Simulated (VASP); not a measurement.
A run of VASP 6.6.1:

File INCAR:

```
ALGO = Normal
EDIFF = 1E-6
ENCUT = 500
GGA = PS
GGA_COMPAT = F
ISIF = 2
ISMEAR = 0
LASPH = T
LCHARG = T
LELF = T
LREAL = F
LVHAR = T
LWAVE = F
NBANDS = 23
NELM = 120
PREC = Accurate
SIGMA = 0.05
```

Contents of KPOINTS:

```
k-points
0
Gamma
  4 4 2
```

The input POSCAR:

```
KNaICl
1.0
    4.5442789340      0.0000000000      0.0000000000
    0.0000000000      4.5442789340      0.0000000000
    0.0000000000      0.0000000000      6.6848318089
K Na I Cl
1 1 1 1
Direct
    0.5000000000      0.5000000000      0.4997538178
    0.0000000000      0.0000000000     -0.0837717412
    0.5000000000      0.5000000000      0.0020997867
    0.0000000000      0.0000000000      0.5470816923
```

Potentials or basis: VASP PAW PBE potentials, release 64 (K_sv, Na_pv, I, Cl).

Command:

```console
$ cat potpaw_PBE.64/K_sv/POTCAR potpaw_PBE.64/Na_pv/POTCAR potpaw_PBE.64/I/POTCAR potpaw_PBE.64/Cl/POTCAR > POTCAR
$ mpirun -np 1 vasp_std > vasp.out
```

Hardware: 1 thread of Intel(R) Xeon(R) Processor (Emerald Rapids) (shared host).

Q: Estimate the wall time of this run.

A: It took 44 s on 1 thread of Intel(R) Xeon(R) Processor (Emerald Rapids) (shared host), peak memory 0.26 GiB. Counts: scf iterations 14, k points 12.
